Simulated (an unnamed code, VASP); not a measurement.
Two plane-wave programs on CdS

```
Cd S
1.0
     0.08544    2.74404    2.74404
     2.74404    0.08544    2.74404
     2.74404    2.74404    0.08544
Cd S
1 1
Direct
  0.00000 0.00000 0.00000
  0.50000 0.50000 0.50000
```

Change from the starting cell: epitaxial_111 strain -2.5%.

Alike in both runs: task single point; functional r2SCAN; k mesh 8 × 8 × 8; occupations fermi-dirac, width 0.02 eV; no spin polarisation.

|  | VASP | unnamed code |
| --- | --- | --- |
| version | VASP 6.6.1 | unnamed code |
| potentials or method | VASP PAW PBE potentials, release 64 (Cd_sv_GW, S) | plane waves, PAW |
| plane-wave cutoff (eV) | 700 | 500 |
| valence electrons in the cell | 26 | 26 |

```csv
,VASP,unnamed code,unnamed code less VASP
pressure (GPa),2.4,2.5,+0.10
"traceless stress, the component that is largest in VASP (GPa)",-1.25,-1.25,-0.001
```

VASP's potentials were made for PBE, not for r2SCAN. The functional is the same, so the differences come from potentials, cutoffs and numerics.
